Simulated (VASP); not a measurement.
# Bi2Se3 (R-3m) in VASP: further runs

The runs below take Bi2Se3 through single point, with PBE, BLYP.

All numbers are computed with VASP 6.6.1; they aren't measurements. Logs are shortened: lines on timing, memory, paths and dates and some standing lists are left out, and cuts for length are marked.

## 1. The cell of the first run

Symmetry: R-3m, No. 166, trigonal system. The conventional cell has a = 4.143 Å, b = 4.143 Å, c = 28.636 Å, α = 90.00°, β = 90.00°, γ = 120.00°. Within 3.8 Å of Bi (site symmetry 3m) lie 6 Se at 2.85 to 3.07 Å. Se (site symmetry 3m) has 3 Bi at 2.85 Å and 3 Se at 3.52 Å within 3.8 Å. Within 4.3 Å of Se (site symmetry -3m) lie 6 Bi at 3.07 Å and 12 Se at 4.14 to 4.23 Å.

## 2. Single point, PBE

Input file INCAR:

```
  PREC = Accurate
  ENCUT = 520
  EDIFF = 1E-6
  ISMEAR = -1
  SIGMA = 0.05
  LREAL = F
  LASPH = T
  NELM = 60
  ALGO = Normal
  ISIF = 2
  LWAVE = F
  LCHARG = F
  GGA = PE
  NBANDS = 32
```

Input file KPOINTS:

```
regular mesh
0
Gamma
  4 4 4
```

Input file POSCAR:

```
Bi2Se3
1.0
    2.0715000000      1.1959810826      9.5453333333
   -2.0715000000      1.1959810826      9.5453333333
    0.0000000000     -2.3919621653      9.5453333333
Bi Se
2 3
Direct
    0.5992000000      0.5992000000      0.5992000000
    0.4008000000      0.4008000000      0.4008000000
    0.7883000000      0.7883000000      0.7883000000
    0.2117000000      0.2117000000      0.2117000000
    0.0000000000      0.0000000000      0.0000000000
```

Potentials or basis: VASP PAW PBE potentials, release 64 (Bi_d, Se).

The run is started by

```console
cat potpaw_PBE.64/Bi_d/POTCAR potpaw_PBE.64/Se/POTCAR > POTCAR
mpirun -np 1 vasp_std > vasp.out
```

OUTCAR:

```text
PREC = Accurate
   ENCUT = 520
   EDIFF = 1E-6
   ISMEAR = -1
   LREAL = F
   LASPH = T
   NELM = 60
   ISIF = 2
   GGA = PE

 ion  position               nearest neighbor table
   1  0.599  0.599  0.599-   4 2.85   4 2.85   4 2.85   5 3.07   5 3.07   5 3.07
   2  0.401  0.401  0.401-   3 2.85   3 2.85   3 2.85   5 3.07   5 3.07   5 3.07
   3  0.788  0.788  0.788-   2 2.85   2 2.85   2 2.85
   4  0.212  0.212  0.212-   1 2.85   1 2.85   1 2.85
   5  0.000  0.000  0.000-   1 3.07   1 3.07   2 3.07   2 3.07   1 3.07   2 3.07

  LATTYP: Found a trigonal (rhomboedric) cell.
 ALAT       =     9.8404710987
 COS(alpha) =     0.9113725833

  Lattice vectors:

 A1 = (   2.0715000000,   1.1959810826,   9.5453333333)
 A2 = (  -2.0715000000,   1.1959810826,   9.5453333333)
 A3 = (   0.0000000000,  -2.3919621653,   9.5453333333)

Analysis of symmetry for initial positions (statically):
=====================================================================
 Subroutine PRICEL returns:
 Original cell was already a primitive cell.

 Routine SETGRP: Setting up the symmetry group for a
 trigonal (rhombohedral) supercell.

 Subroutine GETGRP returns: Found 12 space group operations
 (whereof 12 operations were pure point group operations)
 out of a pool of 12 trial point group operations.

The static configuration has the point symmetry D_3d.

Analysis of symmetry for dynamics (positions and initial velocities):
=====================================================================
 Subroutine PRICEL returns:
 Original cell was already a primitive cell.

 Routine SETGRP: Setting up the symmetry group for a
 trigonal (rhombohedral) supercell.

 Subroutine GETGRP returns: Found 12 space group operations
 (whereof 12 operations were pure point group operations)
 out of a pool of 12 trial point group operations.

The dynamic configuration has the point symmetry D_3d.

 Subroutine INISYM returns: Found 12 space group operations
 (whereof 12 operations are pure point group operations),
 and found     1 'primitive' translations

----------------------------------------------------------------------------------------

                                     Primitive cell

  volume of cell :     141.8899

  direct lattice vectors                    reciprocal lattice vectors
     2.071500000  1.195981083  9.545333333     0.241370987  0.139355604  0.034921078
    -2.071500000  1.195981083  9.545333333    -0.241370987  0.139355604  0.034921078
     0.000000000 -2.391962165  9.545333333     0.000000000 -0.278711209  0.034921078

  length of vectors
     9.840471099  9.840471099  9.840471099     0.280890405  0.280890405  0.280890405

  position of ions in fractional coordinates (direct lattice)
     0.599200000  0.599200000  0.599200000
     0.400800000  0.400800000  0.400800000
     0.788300000  0.788300000  0.788300000
     0.211700000  0.211700000  0.211700000
     0.000000000  0.000000000  0.000000000

  ion indices of the primitive-cell ions
   primitive index   ion index
                 1           1
                 2           2
                 3           3
                 4           4
                 5           5

----------------------------------------------------------------------------------------

 KPOINTS: regular mesh

Automatic generation of k-mesh.
 Grid dimensions read from file:
 generate k-points for:    4    4    4

 Generating k-lattice:

  Cartesian coordinates                     Fractional coordinates (reciprocal lattice)
     0.060342747  0.034838901  0.008730270     0.250000000 -0.000000000  0.000000000
    -0.060342747  0.034838901  0.008730270    -0.000000000  0.250000000  0.000000000
     0.000000000 -0.069677802  0.008730270     0.000000000  0.000000000  0.250000000

  Length of vectors
     0.070222601  0.070222601  0.070222601

  Shift w.r.t. Gamma in fractional coordinates (k-lattice)
     0.000000000  0.000000000  0.000000000

 Subroutine IBZKPT returns following result:
 ===========================================

 Found     13 irreducible k-points:

 Following reciprocal coordinates:
            Coordinates               Weight
  0.000000  0.000000  0.000000      1.000000
  0.250000  0.000000 -0.000000      6.000000
  0.500000  0.000000 -0.000000      3.000000
  0.250000  0.250000 -0.000000      6.000000
  0.500000  0.250000 -0.000000     12.000000
 -0.250000  0.250000  0.000000      6.000000
  0.500000  0.500000 -0.000000      3.000000
  0.250000  0.250000  0.250000      2.000000
  0.500000  0.250000  0.250000      6.000000
 -0.250000  0.250000  0.250000      6.000000
  0.500000  0.500000  0.250000      6.000000
 -0.250000  0.500000  0.250000      6.000000
  0.500000  0.500000  0.500000      1.000000
   k-points           NKPTS =     13   k-points in BZ     NKDIM =     13   number of bands    NBANDS=     32
   number of dos      NEDOS =    301   number of ions     NIONS =      5
   total plane-waves  NPLWV = 512000
   dimension x,y,z NGX =    80 NGY =   80 NGZ =   80
   dimension x,y,z NGXF=   160 NGYF=  160 NGZF=  160
   ions per type =               2   3
   NGX,Y,Z   is equivalent  to a cutoff of  13.52, 13.52, 13.52 a.u.
   NGXF,Y,Z  is equivalent  to a cutoff of  27.03, 27.03, 27.03 a.u.
 SYSTEM =  unknown system
   PREC   = accura    normal or accurate (medium, high low for compatibility)
   ISTART =      0    job   : 0-new  1-cont  2-samecut
   ICHARG =      2    charge: 1-file 2-atom 10-const
   ISPIN  =      1    spin polarized calculation?
   LNONCOLLINEAR =      F non collinear calculations
   LSORBIT =      F    spin-orbit coupling
   LASPH  =      T    aspherical Exc in radial PAW
   ENCUT  =  520.0 eV  38.22 Ry    6.18 a.u.  18.30 18.30 18.30*2*pi/ulx,y,z
   NELM   =     60;   NELMIN=  2; NELMDL= -5     # of ELM steps
   EDIFF  = 0.1E-05   stopping-criterion for ELM
   LREAL  =      F    real-space projection
   EDIFFG = 0.1E-04   stopping-criterion for IOM
   NSW    =      0    number of steps for IOM
   IBRION =     -1    ionic relax: 0-MD 1-quasi-New 2-CG
   NFREE  =      0    steps in history (QN), initial steepest desc. (CG)
   ISIF   =      2    stress and relaxation
   ISYM   =      2    0-nonsym 1-usesym 2-fastsym
   POTIM  = 0.5000    time-step for ionic-motion
   TEBEG  =    0.0;   TEEND  =   0.0 temperature during run
   PSTRESS=    0.0 pullay stress
   NELECT =      48.0000    total number of electrons
   NUPDOWN=      -1.0000    fix difference up-down
   EMIN   =  10.00;   EMAX   =-10.00  energy-range for DOS
   EFERMI =   0.00;   METHOD = LEGACY
   ISMEAR =    -1;   SIGMA  =   0.05  broadening in eV -4-tet -1-fermi 0-gaus
   EFERMI_NEDOS =   21; number of points for ismear=-14 and -15
   IALGO  =     38    algorithm
   IMIX   =      4    mixing-type and parameters
     AMIX     =   0.40;   BMIX     =  1.00
     AMIX_MAG =   1.60;   BMIX_MAG =  1.00
  volume/ion in A,a.u.               =      28.38       191.50
  Fermi-wavevector in a.u.,A,eV,Ry     =   1.140700  2.155610 17.703848  1.301196
  Thomas-Fermi vector in A             =   2.277401
   LORBIT       =      0    0 simple, 1 ext, 2 COOP (PROOUT), +10 PAW based schemes
   GGA     = PE    functional components
   LHFCALC =     F    Hartree Fock is set to
   AEXX    =    0.0000 exact exchange contribution
   IVDW    =     0    specifies the selected vdW correction
   LEPSILON=     F    determine dielectric tensor
   LRPA    =     F    only Hartree local field effects (RPA)
 non-spin polarized calculation
  energy-cutoff  :      520.00
  volume of cell :      141.89
 maximum number of plane-waves:      3846
 NGX is ok and might be reduce to    80

 number of electron      47.9999997 magnetization

 Free energy of the ion-electron system (eV)
  ---------------------------------------------------
  ext. energy  EPLUGINS =         0.00000000
  ---------------------------------------------------
  free energy    TOTEN  =       -20.17101713 eV

  energy without entropy =      -20.16998005  energy(sigma->0) =      -20.17049859

 E-fermi :   5.0749     XC(G=0):  -9.4982

 val. band max:        4.9599861901   @ k =   0.0000   0.0000   0.0000
 cond. band min:       5.1882209337   @ k =   0.0000   0.0000   0.0000
 fundamental gap:      0.2282347435
 Fermi energy:         5.0749027090

 k-point     1 :       0.0000    0.0000    0.0000
  band No.  band energies     occupation
      1     -18.1629      2.00000
      2     -18.1629      2.00000
      3     -18.1612      2.00000
      4     -18.1612      2.00000
      5     -18.1513      2.00000
      6     -18.1487      2.00000
[... 24 lines left out ...]
     31      10.8009      0.00000
     32      11.9777      0.00000

 k-point     2 :       0.2500    0.0000   -0.0000
  band No.  band energies     occupation
      1     -18.1710      2.00000
      2     -18.1679      2.00000
      3     -18.1510      2.00000
      4     -18.1493      2.00000
      5     -18.1493      2.00000
      6     -18.1452      2.00000
[... 24 lines left out ...]
     31       9.5590      0.00000
     32      11.2022      0.00000

 k-point     3 :       0.5000    0.0000   -0.0000
  band No.  band energies     occupation
      1     -18.1816      2.00000
      2     -18.1766      2.00000
      3     -18.1553      2.00000
      4     -18.1505      2.00000
      5     -18.1480      2.00000
      6     -18.1435      2.00000
[... 24 lines left out ...]
     31       9.2328      0.00000
     32      11.1090      0.00000

 k-point     4 :       0.2500    0.2500   -0.0000
  band No.  band energies     occupation
      1     -18.1710      2.00000
      2     -18.1679      2.00000
      3     -18.1510      2.00000
      4     -18.1493      2.00000
      5     -18.1492      2.00000
      6     -18.1453      2.00000
[... 24 lines left out ...]
     31       9.6209      0.00000
     32      11.1734      0.00000

 k-point     5 :       0.5000    0.2500   -0.0000
  band No.  band energies     occupation
      1     -18.1709      2.00000
      2     -18.1684      2.00000
      3     -18.1546      2.00000
      4     -18.1496      2.00000
      5     -18.1473      2.00000
      6     -18.1473      2.00000
[... 24 lines left out ...]
     31      10.4646      0.00000
     32      10.9293      0.00000

 k-point     6 :      -0.2500    0.2500    0.0000
  band No.  band energies     occupation
      1     -18.1709      2.00000
      2     -18.1684      2.00000
      3     -18.1545      2.00000
      4     -18.1496      2.00000
      5     -18.1474      2.00000
      6     -18.1473      2.00000
[... 24 lines left out ...]
     31      10.5061      0.00000
     32      10.6466      0.00000

 k-point     7 :       0.5000    0.5000   -0.0000
  band No.  band energies     occupation
      1     -18.1815      2.00000
      2     -18.1767      2.00000
      3     -18.1552      2.00000
      4     -18.1506      2.00000
      5     -18.1480      2.00000
      6     -18.1435      2.00000
[... 24 lines left out ...]
     31      10.2494      0.00000
     32      11.8014      0.00000

 k-point     8 :       0.2500    0.2500    0.2500
  band No.  band energies     occupation
      1     -18.1629      2.00000
      2     -18.1629      2.00000
      3     -18.1612      2.00000
      4     -18.1612      2.00000
      5     -18.1512      2.00000
      6     -18.1488      2.00000
[... 24 lines left out ...]
     31      10.7950      0.00000
     32      11.7165      0.00000

 k-point     9 :       0.5000    0.2500    0.2500
  band No.  band energies     occupation
      1     -18.1710      2.00000
      2     -18.1679      2.00000
      3     -18.1510      2.00000
      4     -18.1493      2.00000
      5     -18.1493      2.00000
      6     -18.1452      2.00000
[... 24 lines left out ...]
     31       9.7488      0.00000
     32      11.3017      0.00000

 k-point    10 :      -0.2500    0.2500    0.2500
  band No.  band energies     occupation
      1     -18.1816      2.00000
      2     -18.1767      2.00000
      3     -18.1553      2.00000
      4     -18.1505      2.00000
      5     -18.1480      2.00000
      6     -18.1435      2.00000
[... 24 lines left out ...]
     31       9.8486      0.00000
     32      11.2576      0.00000

 k-point    11 :       0.5000    0.5000    0.2500
  band No.  band energies     occupation
      1     -18.1710      2.00000
      2     -18.1679      2.00000
      3     -18.1510      2.00000
      4     -18.1493      2.00000
      5     -18.1493      2.00000
      6     -18.1453      2.00000
[... 24 lines left out ...]
     31       9.8633      0.00000
     32      11.1668      0.00000

 k-point    12 :      -0.2500    0.5000    0.2500
  band No.  band energies     occupation
      1     -18.1708      2.00000
      2     -18.1684      2.00000
      3     -18.1546      2.00000
      4     -18.1496      2.00000
      5     -18.1473      2.00000
      6     -18.1473      2.00000
[... 24 lines left out ...]
     31      10.6428      0.00000
     32      10.7319      0.00000

 k-point    13 :       0.5000    0.5000    0.5000
  band No.  band energies     occupation
      1     -18.1629      2.00000
      2     -18.1629      2.00000
      3     -18.1612      2.00000
      4     -18.1612      2.00000
      5     -18.1511      2.00000
      6     -18.1489      2.00000
[... 24 lines left out ...]
     31      10.7565      0.00000
     32      11.6452      0.00000

------------------------ aborting loop because EDIFF is reached ----------------------------------------

  FORCE on cell =-STRESS in cart. coord.  units (eV):
  Direction    XX          YY          ZZ          XY          YZ          ZX
  --------------------------------------------------------------------------------------
  -------------------------------------------------------------------------------------
  Total        2.2028824      2.2028824      2.0725924      0.0000000     -0.0000000      0.0000000
  in kB       24.8742672     24.8742672     23.4030726      0.0000000     -0.0000000      0.0000000
  external PRESSURE =      24.3838690 kB  Pullay stress =       0.0000000 kB

 VOLUME and BASIS-vectors are now :
 -----------------------------------------------------------------------------
  energy-cutoff  :      520.00
  volume of cell :      141.89
      direct lattice vectors                 reciprocal lattice vectors
     2.071500000  1.195981083  9.545333333     0.241370987  0.139355604  0.034921078
    -2.071500000  1.195981083  9.545333333    -0.241370987  0.139355604  0.034921078
     0.000000000 -2.391962165  9.545333333     0.000000000 -0.278711209  0.034921078

 POSITION                                       TOTAL-FORCE (eV/Angst)
 -----------------------------------------------------------------------------------
      0.00000     -0.00000     17.15869         0.000000     -0.000000      0.196999
      0.00000     -0.00000     11.47731         0.000000      0.000000     -0.196999
      0.00000     -0.00000     22.57376         0.000000     -0.000000      0.160810
      0.00000     -0.00000      6.06224         0.000000      0.000000     -0.160810
      0.00000      0.00000      0.00000         0.000000     -0.000000      0.000000
 -----------------------------------------------------------------------------------
    total drift:                                0.000000      0.000000     -0.000000

  FREE ENERGIE OF THE ION-ELECTRON SYSTEM (eV)
  ---------------------------------------------------
  free  energy   TOTEN  =       -20.1710171322 eV

  energy  without entropy=      -20.1699800509  energy(sigma->0) =      -20.17049859
```

It took 5.1 min on 1 thread of AMD EPYC 9R45 (Zen 5), shared host; peak memory 0.86 GiB.

Results:

```yaml
Free_energy: -20.1710 eV
Pressure: 2.4 GPa
Largest_force: 0.197 eV/Å
Band_gap_on_the_k_mesh: 0.23 eV
```

Forces in eV/Å, atoms in the order of the input:
```
Bi   0.000  0.000  0.197
Bi   0.000  0.000 -0.197
Se   0.000  0.000  0.161
Se   0.000  0.000 -0.161
Se   0.000  0.000  0.000
```

Stress tensor (GPa, compression positive):
```
2.49 0.00 0.00
0.00 2.49 0.00
0.00 0.00 2.34
```

Caveat: the k points lie up to 0.44 Å⁻¹ apart; spin-orbit coupling is left out, which moves the levels of the heavy elements. A k mesh can miss the band edges.

[end of part 1 of 2]
